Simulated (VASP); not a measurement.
Here is a VASP 6.6.1 calculation.

File INCAR:

```
ALGO = Normal ; EDIFF = 1E-6
ENCUT = 600 ; GGA = PS
GGA_COMPAT = F ; ISIF = 2
ISMEAR = -1 ; IVDW = 12
LASPH = T ; LCHARG = F
LREAL = F ; LWAVE = F
NBANDS = 48 ; NELM = 120
PREC = Accurate ; SIGMA = 0.05
```

File KPOINTS:

```
Automatic mesh
0
Gamma
  2 2 2
  0.5 0.5 0.5
```

POSCAR

```
K2MgZnF6
1.0
    8.0203580000      0.0000000000      0.0000000000
    0.0000000000      4.0101790000      0.0000000000
    0.0000000000      0.0000000000      4.0101790000
K Mg Zn F
2 1 1 6
Direct
    0.0004200000      0.9574760000      0.0370840000
    0.5140860000      0.0286830000      0.0247750000
    0.2216910000      0.4932990000      0.4846520000
    0.7444530000      0.5120430000      0.4686190000
    0.2381910000      0.4477240000      0.9805260000
    0.7530990000      0.4827970000      0.9986690000
    0.0065210000      0.5105380000      0.5191930000
    0.4965600000      0.4913830000      0.5136490000
    0.2514540000      0.9489690000      0.4709930000
    0.7324850000      0.9964700000      0.5106050000
```

Potentials or basis: VASP PAW PBE potentials, release 64 (K_sv, Mg, Zn, F).

Run with:

```sh
$ cat potpaw_PBE.64/K_sv/POTCAR potpaw_PBE.64/Mg/POTCAR potpaw_PBE.64/Zn/POTCAR potpaw_PBE.64/F/POTCAR > POTCAR
$ mpirun -np 1 vasp_std > vasp.out
```

Question: Estimate the band gap on the k mesh.

Answer: 7.10 eV.

Question: Estimate the dispersion energy per atom.

Answer: -0.145 eV.

Question: What does it give for the largest force?

Answer: 4.165 eV/Å.

Question: Predict the pressure.

Answer: 2.0 GPa.

Stress tensor (GPa, compression positive):
```
 4.02  0.38  0.06
 0.38  1.52 -0.17
 0.06 -0.17  0.36
```

Caveat: the k points lie up to 0.78 Å⁻¹ apart; the PAW data sets were made with another functional, which shifts forces and pressure a little; a shifted mesh leaves out Γ, where band edges can lie. A k mesh can miss the band edges.

Cost: the PBEsol+D3(BJ) single point behind this (10 atoms in its input) took 55 s on one MPI rank of Intel Xeon (Emerald Rapids). The host was shared with other jobs.
